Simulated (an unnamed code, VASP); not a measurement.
# Ge4Pd: VASP beside the unnamed code

```
Ge Pd
1.0
     4.02219    0.00000    0.00000
     0.00000    4.02219    0.00000
     0.00000    0.00000    6.07343
Ge Pd
4 1
Direct
  0.00000 0.50000 0.71870
  0.50000 0.00000 0.71870
  0.00000 0.50000 0.28130
  0.50000 0.00000 0.28130
  0.00000 0.00000 0.00000
```

Alike in both runs: functional PBE; k mesh 4 × 4 × 4; occupations gaussian, width 0.1 eV; no spin polarisation.

The unnamed code relaxed the structure, and its values are those at the end. VASP's run is a single point on that final structure, the one shown.

|  | VASP | unnamed code |
| --- | --- | --- |
| version | VASP 6.6.1 | unnamed code |
| potentials or method | VASP PAW PBE potentials, release 64 (Ge_d, Pd) | scalar-relativistic, plane waves, PAW |
| plane-wave cutoff (eV) | 520 | 420 |
| valence electrons in the cell | 66 | 74 |

```tsv
	VASP	unnamed code	unnamed code less VASP
gap on the k mesh at the Fermi level (eV)	none	none	-
pressure (GPa)	-0.1	-0.1	+0.05
rms of the force components (eV/Å)	0.006	0.003	-0.0029
```

A gap of «none» marks a metal or a gap that the smearing closes. The functional is the same, so the differences come from potentials, cutoffs and numerics. VASP's potentials hold 66 valence electrons a cell and the unnamed code's 74, so a difference there can come from the potentials and not from the codes.

The k mesh is coarse, so the values compare programs but aren't converged.

How long it took:

- unnamed code: 103 s of wall time on 1 thread of an Intel Xeon at 2.7 GHz, started by `dft run input.yaml --threads 1 --pin off --max-ram 2560MiB --backend cpu --events-out ev --progress --plain --runs-dir out`.

Each run was timed once on a shared host, so it is rough. The unnamed code's time covers its whole relaxation, of 13 steps. The unnamed code was a development build. These times show the scale of the cost.
